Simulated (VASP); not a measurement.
CS2: single point with PBE+D3(BJ)

System: CS2.

```
S C
1.0
    10.00000    0.00000    0.00000
     0.00000   10.00000    0.00000
     0.00000    0.00000   10.00000
S C
20 10
Direct
  0.12155 0.58703 0.95796
  0.10858 0.76214 0.70088
  0.74161 0.87386 0.63270
  0.98070 0.06427 0.62815
  0.84934 0.40215 0.01785
  0.85095 0.41470 0.70837
  0.46823 0.86613 0.82867
  0.61622 0.00401 0.06335
  0.64587 0.30695 0.48594
  0.88736 0.28552 0.28822
  0.20686 0.86472 0.17970
  0.93427 0.86509 0.02087
  0.51418 0.60122 0.51004
  0.62467 0.61520 0.21574
  0.50738 0.23439 0.79549
  0.27621 0.36262 0.62445
  0.48808 0.02336 0.49730
  0.35264 0.21266 0.29205
  0.17573 0.58041 0.28471
  0.89152 0.65446 0.38912
  0.11562 0.67401 0.83271
  0.85616 0.97179 0.60388
  0.83681 0.40876 0.85821
  0.54378 0.91886 0.94972
  0.75540 0.31153 0.38527
  0.06751 0.88639 0.11342
  0.54830 0.61116 0.35334
  0.38734 0.30316 0.71854
  0.42481 0.11936 0.39437
  0.02663 0.61789 0.33078
```

```json
{
 "Program": "VASP 6.6.1",
 "Task": "single point",
 "Functional": "PBE",
 "Dispersion": "D3(BJ)",
 "Potentials or basis": "VASP PAW PBE potentials, release 64 (S, C)",
 "Cutoff": "520 eV",
 "k mesh": "1 × 1 × 1",
 "Occupations": "fermi-dirac, width 0.05 eV",
 "Spin": "no spin polarisation",
 "Dipole correction": "no",
 "Further INCAR settings": "ALGO = Normal; EDIFF = 1e-06; NBANDS = 101"
}
```

| Quantity | Value |
| --- | --- |
| Pressure | -0.2 GPa |
| Largest force | 6.544 eV/Å |
| Dispersion energy per atom | -0.124 eV |

Forces on the atoms (eV/Å):
```
S    0.299 -0.813  0.821
S    0.164 -0.664  0.937
S   -0.986 -0.940 -0.435
S   -0.353  0.055 -0.862
S   -0.570  0.106 -1.744
S   -0.053  0.138 -2.523
S   -0.977 -1.124 -1.248
S   -0.622 -1.119 -0.834
S   -2.175  0.277  2.041
S   -2.591  0.532  1.978
S   -0.318  0.976  0.069
S    2.036  0.995  1.945
S   -0.103  0.391 -1.989
S   -1.120 -0.027  0.465
S   -0.980  0.722 -0.219
S    0.414 -0.196  0.764
S    0.134 -0.500  0.272
S    0.202 -0.061  0.017
S   -1.789 -0.052  0.546
S   -1.376  0.526  0.545
C    0.030  1.088 -2.155
C    1.536  1.003  1.305
C    0.560 -0.087  4.032
C    1.371  2.187  2.230
C    5.206 -1.136 -3.799
C   -1.743 -1.142 -2.036
C    0.870 -0.053  1.423
C    0.429 -0.437 -0.314
C   -0.844  0.291 -0.631
C    3.349 -0.936 -0.599
```

Stress tensor (GPa, compression positive):
```
-0.69  0.34 -0.37
 0.34  0.41 -0.21
-0.37 -0.21 -0.24
```

Levels at points of the mesh, in eV from the Fermi level:
| k point | band 78 | band 79 | band 80 | band 81 | band 82 | band 83 |
| --- | --- | --- | --- | --- | --- | --- |
| (0.00, 0.00, 0.00) | -1.43 | -1.37 | -1.24 | 1.26 | 1.38 | 1.47 |

Run time: 5.4 min on 1 thread of Intel(R) Xeon(R) Processor (Emerald Rapids), on a shared host, peak memory 0.89 GiB.

Caveat: the k points lie up to 0.63 Å⁻¹ apart.
